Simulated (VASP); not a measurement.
Al7Pt9O9 (an interface model), 25 atoms in the cell. The cell holds layers of an interface, 25 atoms: a = 4.811 Å, b = 4.811 Å, c = 25.661 Å, α = 90.00°, β = 90.00°, γ = 120.00°. 

- Program: VASP 6.6.1
- Task: single point
- Functional: PBE
- Potentials or basis: VASP PAW PBE potentials, release 64 (Al, O, Pt)
- Cutoff: 520 eV
- k mesh: 6 × 6 × 1
- Occupations: methfessel-paxton, width 0.1 eV
- Spin: no spin polarisation
- Dipole correction: yes
- Further INCAR settings: ALGO = Normal; EDIFF = 1e-06; NBANDS = 100; NELMDL = -8

Potentials or basis: VASP PAW PBE potentials, release 64 (Al, O, Pt).

Run with:

```sh
$ cat potpaw_PBE.64/Al/POTCAR potpaw_PBE.64/O/POTCAR potpaw_PBE.64/Pt/POTCAR > POTCAR
$ mpirun -np 1 vasp_std > vasp.out
```

Hardware: 1 thread of Oxide Virtual Turin-like Processor, with other jobs on the host.

Q: How long does it take, and how much memory?

A: Run time: 36 min on 1 thread of Oxide Virtual Turin-like Processor (shared host), peak memory 0.69 GiB. Counts: scf iterations 40, k points 8.
